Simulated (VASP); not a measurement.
# BN (P6_3mc) in VASP: further runs, part 2 of 2

VASP 6.6.1.

## 3. Single point, LDA

INCAR reads:

```
ALGO     = Normal         # electronic algorithm
EDIFF    = 1E-6           # SCF threshold, eV
ENCUT    = 600            # plane-wave cutoff, eV
GGA      = CA             # functional
GGA_COMPAT= False        
ISIF     = 2              # what is computed and relaxed
ISMEAR   = 0              # smearing method
LASPH    = True           # aspherical terms in the spheres
LCHARG   = True           # write CHGCAR
LELF     = True           # ELF
LREAL    = False          # projectors in reciprocal space
LVHAR    = True         
LWAVE    = False          # write WAVECAR
NBANDS   = 16             # bands
NELM     = 120            # most SCF steps
PREC     = Accurate       # precision mode
SIGMA    = 0.05           # smearing width, eV
```

KPOINTS reads:

```
k-points
0
Gamma
  12 12 6
```

POSCAR reads:

```
BN
1.0
    2.4444262472      0.0000000000      0.0000000000
   -1.2222131236      2.1169352277      0.0000000000
    0.0000000000      0.0000000000      4.4491002125
B N
2 2
Direct
    0.6666666667      0.3333333333      1.0176718777
    0.3333333333      0.6666666667      0.5176718777
    0.6666666667      0.3333333333      0.6252912690
    0.3333333333      0.6666666667      0.1252912690
```

Potentials or basis: VASP PAW LDA potentials, release 64 (B, N).

Launch:

```console
> cat potpaw_LDA.64/B/POTCAR potpaw_LDA.64/N/POTCAR > POTCAR
> mpirun -np 1 vasp_std > vasp.out
```

OUTCAR:

```text
EDIFF = 1E-6
   ENCUT = 600
   GGA = CA
   ISIF = 2
   ISMEAR = 0
   LASPH = True
   LREAL = False
   NELM = 120
   PREC = Accurate

 ion  position               nearest neighbor table
   1  0.667  0.333  0.018-   4 1.49   4 1.49   4 1.49   3 1.75
   2  0.333  0.667  0.518-   3 1.49   3 1.49   3 1.49   4 1.75
   3  0.667  0.333  0.625-   2 1.49   2 1.49   2 1.49   1 1.75
   4  0.333  0.667  0.125-   1 1.49   1 1.49   1 1.49   2 1.75

  LATTYP: Found a hexagonal cell.
 ALAT       =     2.4444262472
 C/A-ratio  =     1.8201000000

  Lattice vectors:

 A1 = (   2.4444262472,   0.0000000000,   0.0000000000)
 A2 = (  -1.2222131236,   2.1169352277,   0.0000000000)
 A3 = (   0.0000000000,   0.0000000000,   4.4491002125)

Analysis of symmetry for initial positions (statically):
=====================================================================
 Subroutine PRICEL returns:
 Original cell was already a primitive cell.

 Routine SETGRP: Setting up the symmetry group for a
 hexagonal supercell.

 Subroutine GETGRP returns: Found 12 space group operations
 (whereof  6 operations were pure point group operations)
 out of a pool of 24 trial point group operations.

The static configuration has the point symmetry C_3v.
 The point group associated with its full space group is C_6v.

Analysis of symmetry for dynamics (positions and initial velocities):
=====================================================================
 Subroutine PRICEL returns:
 Original cell was already a primitive cell.

 Routine SETGRP: Setting up the symmetry group for a
 hexagonal supercell.

 Subroutine GETGRP returns: Found 12 space group operations
 (whereof  6 operations were pure point group operations)
 out of a pool of 24 trial point group operations.

The dynamic configuration has the point symmetry C_3v.
 The point group associated with its full space group is C_6v.

 Subroutine INISYM returns: Found 12 space group operations
 (whereof  6 operations are pure point group operations),
[... 123 lines left out ...]
  Thomas-Fermi vector in A             =   2.567745
   LORBIT       =      0    0 simple, 1 ext, 2 COOP (PROOUT), +10 PAW based schemes
   GGA     = CA    functional components
   LHFCALC =     F    Hartree Fock is set to
   AEXX    =    0.0000 exact exchange contribution
   IVDW    =     0    specifies the selected vdW correction
   LEPSILON=     F    determine dielectric tensor
   LRPA    =     F    only Hartree local field effects (RPA)
 non-spin polarized calculation
 Gauss-broadening in eV      SIGMA  =   0.05
  energy-cutoff  :      600.00
  volume of cell :       23.02
 maximum number of plane-waves:       792
 NGX is ok and might be reduce to    20

 number of electron      16.0000001 magnetization

 Free energy of the ion-electron system (eV)
  ---------------------------------------------------
  ext. energy  EPLUGINS =         0.00000000
  ---------------------------------------------------
  free energy    TOTEN  =       -38.26299241 eV

  energy without entropy =      -38.26299241  energy(sigma->0) =      -38.26299241

 E-fermi :   8.0084     XC(G=0): -13.2014

 val. band max:        7.6967039065   @ k =   0.0833  -0.0000   0.0000
 cond. band min:      13.1814990361   @ k =   0.0000   0.0000   0.0000
 fundamental gap:      5.4847951296
 Fermi energy:         8.0083745730

 k-point     1 :       0.0000    0.0000    0.0000
  band No.  band energies     occupation
      1     -12.7708      2.00000
      2      -9.3203      2.00000
      3      -3.3064      2.00000
      4       6.1802      2.00000
      5       6.1802      2.00000
      6       7.5451      2.00000
[... 433 lines left out ...]
      3      -0.8499      2.00000
      4       0.3048      2.00000
      5       1.2768      2.00000
      6       3.7099      2.00000
[... 8 lines left out ...]
     15      24.2429      0.00000
     16      24.6540      0.00000

 [... further k-points ...]

------------------------ aborting loop because EDIFF is reached ----------------------------------------

  FORCE on cell =-STRESS in cart. coord.  units (eV):
  Direction    XX          YY          ZZ          XY          YZ          ZX
  --------------------------------------------------------------------------------------
  -------------------------------------------------------------------------------------
  Total        5.6253555      5.6253555     -5.8815433      0.0000000      0.0000000     -0.0000000
  in kB      391.4748443    391.4748442   -409.3032448      0.0000000      0.0000000     -0.0000000
  external PRESSURE =     124.5488146 kB  Pullay stress =       0.0000000 kB

 VOLUME and BASIS-vectors are now :
 -----------------------------------------------------------------------------
  energy-cutoff  :      600.00
  volume of cell :       23.02
      direct lattice vectors                 reciprocal lattice vectors
     2.444426247  0.000000000  0.000000000     0.409093955  0.236190505  0.000000000
    -1.222213124  2.116935228  0.000000000     0.000000000  0.472381010  0.000000000
     0.000000000  0.000000000  4.449100213     0.000000000  0.000000000  0.224764548

 POSITION                                       TOTAL-FORCE (eV/Angst)
 -----------------------------------------------------------------------------------
      1.22221      0.70565      0.07862         0.000000      0.000000     -0.924437
     -0.00000      1.41129      2.30317        -0.000000      0.000000     -0.924437
      1.22221      0.70565      2.78198        -0.000000      0.000000      0.924437
     -0.00000      1.41129      0.55743         0.000000     -0.000000      0.924437
 -----------------------------------------------------------------------------------
    total drift:                               -0.000000     -0.000000      0.001521

  FREE ENERGIE OF THE ION-ELECTRON SYSTEM (eV)
  ---------------------------------------------------
  free  energy   TOTEN  =       -38.2629924069 eV

  energy  without entropy=      -38.2629924069  energy(sigma->0) =      -38.26299241
```

It took 20 s on 1 thread of Intel Xeon 8481C, shared host; peak memory 0.14 GiB.

Results:

```
Free energy            : -38.2630 eV
Pressure               : 12.5 GPa
Largest force          : 0.924 eV/Å
Band gap on the k mesh : 5.48 eV (least direct gap 5.51 eV)
```

Forces in eV/Å, atoms in the order of the input:
```
B    0.000  0.000 -0.924
B    0.000  0.000 -0.924
N    0.000  0.000  0.924
N    0.000  0.000  0.924
```

Stress tensor (GPa, compression positive):
```
 39.15   0.00   0.00
  0.00  39.15   0.00
  0.00   0.00 -40.93
```

Levels at points of the mesh, in eV from the valence-band top:
```
           k point  band 4  band 5  band 6  band 7  band 8  band 9  band 10  band 11  band 12  band 13
(0.00, 0.00, 0.00)   -1.52   -1.52   -0.15   -0.15   -0.02    5.48     9.70     9.70    12.16    12.20
(0.50, 0.00, 0.00)   -8.81   -6.27   -4.69   -3.60   -2.81    7.24     7.81    10.77    12.03    12.66
(0.00, 0.00, 0.50)   -6.27   -0.88   -0.88   -0.88   -0.88   10.40    10.40    10.83    10.83    10.83
(0.50, 0.00, 0.50)  -10.22   -3.85   -3.85   -3.40   -3.40    5.98     5.98    10.06    10.06    15.65
```

Caveat: the cell differs from its parent crystal (atoms shifted along a free coordinate, c/a of the conventional cell at fixed volume 1.8201); the stress differs along the axes, from -41 to 39 GPa.

## 4. Single point, LDA

INCAR reads:

```
SYSTEM = BN
PREC = Accurate
ENCUT = 600
EDIFF = 1E-6
ISMEAR = 0
SIGMA = 0.05
LREAL = .FALSE.
LASPH = .TRUE.
NELM = 120
ALGO = Normal
ISIF = 2
LWAVE = .FALSE.
LCHARG = .FALSE.
NBANDS = 16
GGA_COMPAT = .FALSE.
```

KPOINTS reads:

```
regular mesh
0
G
  12 12 6
  0 0 0
```

POSCAR reads:

```
BN
1.0
    2.6638252772      0.0000000000      0.0000000000
   -1.3319126386      2.3069403613      0.0000000000
    0.0000000000      0.0000000000      3.7464038698
B N
2 2
Direct
    0.6666666667      0.3333333333      1.0176718777
    0.3333333333      0.6666666667      0.5176718777
    0.6666666667      0.3333333333      0.6252912690
    0.3333333333      0.6666666667      0.1252912690
```

Launch:

```console
> cat potpaw_LDA.64/B/POTCAR potpaw_LDA.64/N/POTCAR > POTCAR
> mpirun -np 1 vasp_std > vasp.out
```

Run time: 19 s. Hardware: 1 thread of Intel Xeon 8481C, shared host; peak memory 0.15 GiB.

Results (log left out):

* Free energy: -37.4469 eV
* Pressure: 9.5 GPa
* Largest force: 0.632 eV/Å
* Band gap on the k mesh: 4.62 eV (least direct gap 6.38 eV)

Forces in eV/Å, atoms in the order of the input:
```
B    0.000  0.000 -0.632
B    0.000  0.000 -0.632
N    0.000  0.000  0.632
N    0.000  0.000  0.632
```

Stress tensor (GPa, compression positive):
```
-42.90   0.00   0.00
  0.00 -42.90   0.00
  0.00   0.00 114.40
```

Levels at points of the mesh, in eV from the valence-band top:
```tsv
k point	band 4	band 5	band 6	band 7	band 8	band 9	band 10	band 11	band 12	band 13
(0.00, 0.00, 0.00)	-3.84	-3.84	-0.40	-0.40	0.00	6.38	6.71	6.71	9.25	11.50
(0.50, 0.00, 0.00)	-7.13	-6.80	-6.48	-4.80	-1.97	4.62	8.92	10.19	11.11	15.63
(0.00, 0.00, 0.50)	-4.27	-2.34	-2.34	-2.34	-2.34	7.14	7.14	8.55	8.55	8.55
(0.50, 0.00, 0.50)	-10.53	-4.67	-4.67	-2.58	-2.58	6.03	6.03	11.10	11.10	14.42
```

Caveat: the cell differs from its parent crystal (atoms shifted along a free coordinate, c/a of the conventional cell at fixed volume 1.4064); the stress differs along the axes, from -43 to 114 GPa. A k mesh can miss the band edges.

## 5. Single point, LDA

INCAR reads:

```
SYSTEM = BN
ALGO = Normal ; EDIFF = 1E-6
ENCUT = 600 ; GGA_COMPAT = .FALSE.
ISIF = 2 ; ISMEAR = 0
LASPH = .TRUE. ; LCHARG = .TRUE.
LELF = .TRUE. ; LREAL = .FALSE.
LVHAR = .TRUE. ; LWAVE = .FALSE.
NBANDS = 16 ; NELM = 120
PREC = Accurate ; SIGMA = 0.05
```

KPOINTS reads:

```
k-points
0
G
  12 12 6
  0 0 0
```

POSCAR reads:

```
BN
1.0
    2.4826114220      0.0000000000      0.0000000000
   -1.2413057110      2.1500045592      0.0000000000
    0.0000000000      0.0000000000      4.3132890846
B N
2 2
Direct
    0.6666666667      0.3333333333      1.0176718777
    0.3333333333      0.6666666667      0.5176718777
    0.6666666667      0.3333333333      0.6252912690
    0.3333333333      0.6666666667      0.1252912690
```

Launch:

```console
> cat potpaw_LDA.64/B/POTCAR potpaw_LDA.64/N/POTCAR > POTCAR
> mpirun -np 1 vasp_std > vasp.out
```

It took 20 s on 1 thread of Intel Xeon 8481C, shared host; peak memory 0.14 GiB.

Results (log left out):

```
Free energy            : -38.5363 eV
Pressure               : 6.7 GPa
Largest force          : 1.306 eV/Å
Band gap on the k mesh : 5.42 eV (least direct gap 6.42 eV)
```

Forces in eV/Å, atoms in the order of the input:
```
B    0.000  0.000 -1.306
B    0.000  0.000 -1.306
N    0.000  0.000  1.306
N    0.000  0.000  1.306
```

Stress tensor (GPa, compression positive):
```
 20.80   0.00   0.00
  0.00  20.80   0.00
  0.00   0.00 -21.36
```

Levels at points of the mesh, in eV from the valence-band top:
| k point | band 6 | band 7 | band 8 | band 9 | band 10 | band 11 |
| --- | --- | --- | --- | --- | --- | --- |
| (0.00, 0.00, 0.00) | -0.55 | -0.55 | 0.00 | 6.42 | 8.86 | 8.86 |
| (0.50, 0.00, 0.00) | -5.27 | -4.08 | -3.02 | 7.02 | 7.42 | 11.18 |
| (0.00, 0.00, 0.50) | -1.44 | -1.44 | -1.44 | 9.93 | 9.93 | 10.12 |
| (0.50, 0.00, 0.50) | -4.28 | -3.60 | -3.60 | 5.99 | 5.99 | 9.57 |

Caveat: the cell differs from its parent crystal (atoms shifted along a free coordinate, c/a of the conventional cell at fixed volume 1.7374); the stress differs along the axes, from -21 to 21 GPa; forces of over 1 eV/Å act on the atoms, so gaps and moduli don't describe the material at rest. A k mesh can miss the band edges.

## 6. Single point, LDA (5.76 Å³/atom, c/a of the conventional cell at fixed volume 1.5719)

INCAR reads:

```
PREC = Accurate
ENCUT = 600
EDIFF = 1E-6
ISMEAR = 0
SIGMA = 0.05
LREAL = False
LASPH = True
NELM = 120
ALGO = Normal
ISIF = 2
LWAVE = False
LCHARG = False
NBANDS = 16
GGA_COMPAT = False
```

KPOINTS reads:

```
Automatic mesh
0
Gamma
  12 12 6
```

POSCAR reads:

```
BN
1.0
    2.5668493687      0.0000000000      0.0000000000
   -1.2834246844      2.2229567610      0.0000000000
    0.0000000000      0.0000000000      4.0348305227
B N
2 2
Direct
    0.6666666667      0.3333333333      0.9997087310
    0.3333333333      0.6666666667      0.4997087310
    0.6666666667      0.3333333333      0.6252912690
    0.3333333333      0.6666666667      0.1252912690
```

Potentials or basis: VASP PAW LDA potentials, release 64 (B, N).

Launch:

```console
> cat potpaw_LDA.64/B/POTCAR potpaw_LDA.64/N/POTCAR > POTCAR
> mpirun -np 1 vasp_std > vasp.out
```

It used 24 s of CPU time on 1 thread of Intel Xeon 8481C (shared host).

Results (log left out):

```
Free energy            : -38.6279 eV
Pressure               : 2.3 GPa
Largest force          : 0.252 eV/Å
Band gap on the k mesh : 5.08 eV (least direct gap 7.85 eV)
```

Forces on the atoms (eV/Å):
```
B    0.000  0.000  0.252
B    0.000  0.000  0.252
N    0.000  0.000 -0.252
N    0.000  0.000 -0.252
```

Stress tensor (GPa, compression positive):
```
-15.84   0.00   0.00
  0.00 -15.84   0.00
  0.00   0.00  38.69
```

Levels at points of the mesh, in eV from the valence-band top:
| k point | band 4 | band 5 | band 6 | band 7 | band 8 | band 9 | band 10 | band 11 | band 12 | band 13 |
| --- | --- | --- | --- | --- | --- | --- | --- | --- | --- | --- |
| (0.00, 0.00, 0.00) | -2.60 | -2.60 | -0.20 | 0.00 | 0.00 | 7.85 | 7.85 | 8.89 | 9.94 | 11.09 |
| (0.50, 0.00, 0.00) | -7.46 | -7.09 | -5.44 | -4.71 | -1.96 | 6.17 | 8.22 | 10.24 | 11.43 | 14.68 |
| (0.00, 0.00, 0.50) | -5.33 | -1.46 | -1.46 | -1.46 | -1.46 | 9.00 | 9.00 | 9.60 | 9.60 | 9.60 |
| (0.50, 0.00, 0.50) | -10.23 | -4.01 | -4.01 | -3.40 | -3.40 | 6.64 | 6.64 | 10.54 | 10.54 | 14.33 |

Caveat: the cell differs from its parent crystal (c/a of the conventional cell at fixed volume 1.5719); the stress differs along the axes, from -16 to 39 GPa. A k mesh can miss the band edges.

## 7. The runs side by side

```csv
cell,gap on the mesh (eV),pressure (GPa),largest force (eV/Å)
"a = 2.718, b = 2.718, c = 3.598 Å, angles 90.0, 90.0, 120.0°, 4 atoms, atomic positions A",3.90,71.0,13.21
"a = 2.444, b = 2.444, c = 4.449 Å, angles 90.0, 90.0, 120.0°, 4 atoms, atomic positions B",5.48,12.5,0.92
"a = 2.664, b = 2.664, c = 3.746 Å, angles 90.0, 90.0, 120.0°, 4 atoms, atomic positions B",4.62,9.5,0.63
"a = 2.483, b = 2.483, c = 4.313 Å, angles 90.0, 90.0, 120.0°, 4 atoms, atomic positions B",5.42,6.7,1.31
"a = 2.567, b = 2.567, c = 4.035 Å, angles 90.0, 90.0, 120.0°, 4 atoms, atomic positions C",5.08,2.3,0.25
```

Alike in all rows: task single point; level LDA; potentials or basis VASP PAW LDA potentials, release 64 (B, N); no spin polarisation; k mesh 12 × 12 × 6; cutoff (eV) 600; smearing gaussian 0.05 eV.

Caveats: forces of over 1 eV/Å act on the atoms, so gaps and moduli don't describe the material at rest (at least some runs); the stress differs along the axes, from -52 to 317 GPa (at least some runs); the stress differs along the axes, from -41 to 39 GPa (at least some runs); the stress differs along the axes, from -43 to 114 GPa (at least some runs); the stress differs along the axes, from -21 to 21 GPa (at least some runs); the stress differs along the axes, from -16 to 39 GPa (at least some runs).

Absolute energies hang on the potentials; compare differences alone.
